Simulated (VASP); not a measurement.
# GaP in VASP: single point with PBE+D3(BJ)

Aim: the single point of GaP with PBE+D3(BJ).

All numbers are computed with VASP 6.6.1; they aren't measurements. Logs are shortened: lines on timing, memory, paths and dates and some standing lists are left out, and cuts for length are marked.

**1. The cell of the first run**

The cell holds a slab with vacuum, 2 atoms: a = 3.901 Å, b = 3.901 Å, c = 18.485 Å, α = 90.00°, β = 90.00°, γ = 120.00°.

**2. Single point, PBE+D3(BJ)**

Input file INCAR:

```
SYSTEM = GaP
PREC = Accurate
ENCUT = 400
EDIFF = 1E-6
ISMEAR = 0
SIGMA = 0.1
LREAL = .False.
LASPH = .True.
NELM = 120
ALGO = Normal
ISIF = 2
LWAVE = .False.
LCHARG = .True.
LDIPOL = .True.
IDIPOL = 3
DIPOL = 0.5 0.5 0.254
GGA = PE
IVDW = 12
LELF = .True.
LVHAR = .True.
LVACPOTAV = .True.
NBANDS = 16
GGA_COMPAT = .False.
NELMDL = -8
```

Input file KPOINTS:

```
Automatic mesh
0
Gamma
  9 9 1
  0 0 0
```

Input file POSCAR:

```
GaP
1.0
    3.9009299137      0.0000000000      0.0000000000
   -1.9504649569      3.3783044037      0.0000000000
    0.0000000000      0.0000000000     18.4848139427
Ga P
1 1
Direct
    0.3333333333      0.6666666667      0.2649096418
    0.6666666667      0.3333333333      0.2434430779
```

Potentials or basis: VASP PAW PBE potentials, release 64 (Ga_d, P).

Started as:

```bash
$ cat potpaw_PBE.64/Ga_d/POTCAR potpaw_PBE.64/P/POTCAR > POTCAR
$ mpirun -np 1 vasp_std > vasp.out
```

OUTCAR:

```text
SYSTEM = GaP
   PREC = Accurate
   ENCUT = 400
   EDIFF = 1E-6
   ISMEAR = 0
   LREAL = .False.
   LASPH = .True.
   NELM = 120
   ISIF = 2
   GGA = PE
   IVDW = 12
   NELMDL = -8
 IVDW          = 12

 ion  position               nearest neighbor table
   1  0.333  0.667  0.265-   2 2.29   2 2.29   2 2.29
   2  0.667  0.333  0.243-   1 2.29   1 2.29   1 2.29

  LATTYP: Found a hexagonal cell.
 ALAT       =     3.9009299137
 C/A-ratio  =     4.7385660219

  Lattice vectors:

 A1 = (   3.9009299137,   0.0000000000,   0.0000000000)
 A2 = (  -1.9504649569,   3.3783044037,   0.0000000000)
 A3 = (   0.0000000000,   0.0000000000,  18.4848139427)

Analysis of symmetry for initial positions (statically):
=====================================================================
 Subroutine PRICEL returns:
 Original cell was already a primitive cell.

 Routine SETGRP: Setting up the symmetry group for a
 hexagonal supercell.

 Subroutine GETGRP returns: Found  6 space group operations
 (whereof  6 operations were pure point group operations)
 out of a pool of 24 trial point group operations.

The static configuration has the point symmetry C_3v.

Analysis of symmetry for dynamics (positions and initial velocities):
=====================================================================
 Subroutine PRICEL returns:
 Original cell was already a primitive cell.

 Routine SETGRP: Setting up the symmetry group for a
 hexagonal supercell.

 Subroutine GETGRP returns: Found  6 space group operations
 (whereof  6 operations were pure point group operations)
 out of a pool of 24 trial point group operations.

The dynamic configuration has the point symmetry C_3v.

 Subroutine INISYM returns: Found  6 space group operations
 (whereof  6 operations are pure point group operations),
 and found     1 'primitive' translations

----------------------------------------------------------------------------------------

                                     Primitive cell

  volume of cell :     243.6027

  direct lattice vectors                    reciprocal lattice vectors
     3.900929914  0.000000000  0.000000000     0.256349133  0.148003241  0.000000000
    -1.950464957  3.378304404  0.000000000     0.000000000  0.296006482  0.000000000
     0.000000000  0.000000000 18.484813943     0.000000000  0.000000000  0.054098462

  length of vectors
     3.900929914  3.900929914 18.484813943     0.296006482  0.296006482  0.054098462

  position of ions in fractional coordinates (direct lattice)
     0.333333333  0.666666667  0.264909642
     0.666666667  0.333333333  0.243443078

  ion indices of the primitive-cell ions
   primitive index   ion index
                 1           1
                 2           2

----------------------------------------------------------------------------------------

 KPOINTS: Automatic mesh

Automatic generation of k-mesh.
 Grid dimensions read from file:
 generate k-points for:    9    9    1

 Generating k-lattice:

  Cartesian coordinates                     Fractional coordinates (reciprocal lattice)
     0.028483237  0.016444805  0.000000000     0.111111111  0.000000000  0.000000000
     0.000000000  0.032889609  0.000000000     0.000000000  0.111111111  0.000000000
     0.000000000  0.000000000  0.054098462     0.000000000  0.000000000  1.000000000

  Length of vectors
     0.032889609  0.032889609  0.054098462

  Shift w.r.t. Gamma in fractional coordinates (k-lattice)
     0.000000000  0.000000000  0.000000000

 Subroutine IBZKPT returns following result:
 ===========================================

 Found     12 irreducible k-points:

 Following reciprocal coordinates:
            Coordinates               Weight
  0.000000  0.000000  0.000000      1.000000
  0.111111  0.000000  0.000000      6.000000
  0.222222 -0.000000  0.000000      6.000000
  0.333333  0.000000  0.000000      6.000000
  0.444444 -0.000000  0.000000      6.000000
  0.111111  0.111111  0.000000      6.000000
  0.222222  0.111111  0.000000     12.000000
  0.333333  0.111111  0.000000     12.000000
  0.444444  0.111111  0.000000      6.000000
  0.222222  0.222222  0.000000      6.000000
  0.333333  0.222222  0.000000     12.000000
  0.333333  0.333333  0.000000      2.000000
   k-points           NKPTS =     12   k-points in BZ     NKDIM =     12   number of bands    NBANDS=     16
   number of dos      NEDOS =    301   number of ions     NIONS =      2
   total plane-waves  NPLWV =  98784
   dimension x,y,z NGX =    28 NGY =   28 NGZ =  126
   dimension x,y,z NGXF=    56 NGYF=   56 NGZF=  252
   ions per type =               1   1
   NGX,Y,Z   is equivalent  to a cutoff of  11.93, 11.93, 11.33 a.u.
   NGXF,Y,Z  is equivalent  to a cutoff of  23.87, 23.87, 22.66 a.u.
 SYSTEM =  GaP
   PREC   = accura    normal or accurate (medium, high low for compatibility)
   ISTART =      0    job   : 0-new  1-cont  2-samecut
   ICHARG =      2    charge: 1-file 2-atom 10-const
   ISPIN  =      1    spin polarized calculation?
   LNONCOLLINEAR =      F non collinear calculations
   LSORBIT =      F    spin-orbit coupling
   LASPH  =      T    aspherical Exc in radial PAW
   ENCUT  =  400.0 eV  29.40 Ry    5.42 a.u.   6.36  6.36 30.14*2*pi/ulx,y,z
   NELM   =    120;   NELMIN=  2; NELMDL= -8     # of ELM steps
   EDIFF  = 0.1E-05   stopping-criterion for ELM
   LREAL  =      F    real-space projection
   EDIFFG = 0.1E-04   stopping-criterion for IOM
   NSW    =      0    number of steps for IOM
   IBRION =     -1    ionic relax: 0-MD 1-quasi-New 2-CG
   NFREE  =      0    steps in history (QN), initial steepest desc. (CG)
   ISIF   =      2    stress and relaxation
   ISYM   =      2    0-nonsym 1-usesym 2-fastsym
   POTIM  = 0.5000    time-step for ionic-motion
   TEBEG  =    0.0;   TEEND  =   0.0 temperature during run
   PSTRESS=    0.0 pullay stress
   NELECT =      18.0000    total number of electrons
   NUPDOWN=      -1.0000    fix difference up-down
   EMIN   =  10.00;   EMAX   =-10.00  energy-range for DOS
   EFERMI =   0.00;   METHOD = LEGACY
   ISMEAR =     0;   SIGMA  =   0.10  broadening in eV -4-tet -1-fermi 0-gaus
   EFERMI_NEDOS =   21; number of points for ismear=-14 and -15
   IALGO  =     38    algorithm
   IMIX   =      4    mixing-type and parameters
     AMIX     =   0.40;   BMIX     =  1.00
     AMIX_MAG =   1.60;   BMIX_MAG =  1.00
  volume/ion in A,a.u.               =     121.80       821.96
  Fermi-wavevector in a.u.,A,eV,Ry     =   0.686971  1.298187  6.420984  0.471929
  Thomas-Fermi vector in A             =   1.767352
   LORBIT       =      0    0 simple, 1 ext, 2 COOP (PROOUT), +10 PAW based schemes
   GGA     = PE    functional components
   LHFCALC =     F    Hartree Fock is set to
   AEXX    =    0.0000 exact exchange contribution
   IVDW    =    12    specifies the selected vdW correction
   LEPSILON=     F    determine dielectric tensor
   LRPA    =     F    only Hartree local field effects (RPA)
 non-spin polarized calculation
 Gauss-broadening in eV      SIGMA  =   0.10
  energy-cutoff  :      400.00
  volume of cell :      243.60
 maximum number of plane-waves:      4453
 NGX is ok and might be reduce to    28
   NGX = 13   NGY = 13   NGZ = 61

 number of electron      17.9999996 magnetization

 dipolmoment           0.000000      0.000000     -0.057952 electrons x Angstroem

 Free energy of the ion-electron system (eV)
  ---------------------------------------------------
  ext. energy  EPLUGINS =         0.00000000
  ---------------------------------------------------
  free energy    TOTEN  =        -8.26073288 eV

  energy without entropy =       -8.26073288  energy(sigma->0) =       -8.26073288

 E-fermi :  -3.2869     XC(G=0):  -2.3533

 val. band max:       -3.7448567172   @ k =   0.3333   0.3333   0.0000
 cond. band min:      -2.0973973844   @ k =   0.0000   0.0000   0.0000
 fundamental gap:      1.6474593328
 Fermi energy:        -3.2868525089

 k-point     1 :       0.0000    0.0000    0.0000
  band No.  band energies     occupation
      1     -18.2714      2.00000
      2     -18.1400      2.00000
      3     -18.1400      2.00000
      4     -18.0834      2.00000
      5     -18.0834      2.00000
      6     -14.7122      2.00000
[... 8 lines left out ...]
     15       1.6705      0.00000
     16       2.6715      0.00000

 k-point     2 :       0.1111    0.0000    0.0000
  band No.  band energies     occupation
      1     -18.2650      2.00000
      2     -18.1436      2.00000
      3     -18.1365      2.00000
      4     -18.0853      2.00000
      5     -18.0812      2.00000
      6     -14.5867      2.00000
[... 8 lines left out ...]
     15       1.7918      0.00000
     16       2.6132      0.00000

 k-point     3 :       0.2222   -0.0000    0.0000
  band No.  band energies     occupation
      1     -18.2509      2.00000
      2     -18.1513      2.00000
      3     -18.1294      2.00000
      4     -18.0900      2.00000
      5     -18.0736      2.00000
      6     -14.2202      2.00000
[... 8 lines left out ...]
     15       2.6416      0.00000
     16       2.8502      0.00000

 k-point     4 :       0.3333    0.0000    0.0000
  band No.  band energies     occupation
      1     -18.2398      2.00000
      2     -18.1568      2.00000
      3     -18.1243      2.00000
      4     -18.0949      2.00000
      5     -18.0618      2.00000
      6     -13.6656      2.00000
[... 8 lines left out ...]
     15       4.1367      0.00000
     16       4.3109      0.00000
[... 96 lines left out ...]
 k-point    10 :       0.2222    0.2222    0.0000
  band No.  band energies     occupation
      1     -18.2265      2.00000
      2     -18.1633      2.00000
      3     -18.1251      2.00000
      4     -18.0944      2.00000
      5     -18.0614      2.00000
      6     -13.3597      2.00000
[... 8 lines left out ...]
     15       3.5211      0.00000
     16       3.8212      0.00000

 k-point    11 :       0.3333    0.2222    0.0000
  band No.  band energies     occupation
      1     -18.2166      2.00000
      2     -18.1671      2.00000
      3     -18.1256      2.00000
      4     -18.0950      2.00000
      5     -18.0587      2.00000
      6     -12.8829      2.00000
[... 8 lines left out ...]
     15       4.5222      0.00000
     16       4.7705      0.00000

 k-point    12 :       0.3333    0.3333    0.0000
  band No.  band energies     occupation
      1     -18.2067      2.00000
      2     -18.1724      2.00000
      3     -18.1266      2.00000
      4     -18.0939      2.00000
      5     -18.0606      2.00000
      6     -12.6855      2.00000
[... 8 lines left out ...]
     15       4.6057      0.00000
     16       4.7686      0.00000

------------------------ aborting loop because EDIFF is reached ----------------------------------------

 Edisp (eV)   -0.25567

 E8    (eV) :    -0.1156

  FORCE on cell =-STRESS in cart. coord.  units (eV):
  Direction    XX          YY          ZZ          XY          YZ          ZX
  --------------------------------------------------------------------------------------
  -------------------------------------------------------------------------------------
  Total      -0.47291    -0.47291    -0.06387     0.00000     0.00000     0.00000
  in kB      -3.11031    -3.11031    -0.42010     0.00000     0.00000     0.00000
  external pressure =       -2.21 kB  Pullay stress =        0.00 kB

 VOLUME and BASIS-vectors are now :
 -----------------------------------------------------------------------------
  energy-cutoff  :      400.00
  volume of cell :      243.60
      direct lattice vectors                 reciprocal lattice vectors
     3.900929914  0.000000000  0.000000000     0.256349133  0.148003241  0.000000000
    -1.950464957  3.378304404  0.000000000     0.000000000  0.296006482  0.000000000
     0.000000000  0.000000000 18.484813943     0.000000000  0.000000000  0.054098462

 POSITION                                       TOTAL-FORCE (eV/Angst)
 -----------------------------------------------------------------------------------
     -0.00000      2.25220      4.89681        -0.000000      0.000000     -0.022538
      1.95046      1.12610      4.50000         0.000000     -0.000000      0.022538
 -----------------------------------------------------------------------------------
    total drift:                               -0.000003      0.000001     -0.000321

  FREE ENERGIE OF THE ION-ELECTRON SYSTEM (eV)
  ---------------------------------------------------
  free  energy   TOTEN  =        -8.5164029222 eV

  energy  without entropy=       -8.5164029222  energy(sigma->0) =       -8.51640292

 vacuum level on the upper side and lower side of the slab         1.202         1.997
```

It took 64 s on 1 thread of AMD EPYC 7R43 (Zen 3), shared host; peak memory 0.27 GiB.

What came out:

```yaml
Free_energy: -8.5164 eV
Largest_force: 0.023 eV/Å
Band_gap_on_the_k_mesh: 1.65 eV (least direct gap 2.09 eV)
Dispersion_energy_per_atom: -0.128 eV
```

Forces in eV/Å, atoms in the order of the input:
```
Ga   0.000  0.000 -0.023
P    0.000  0.000  0.023
```
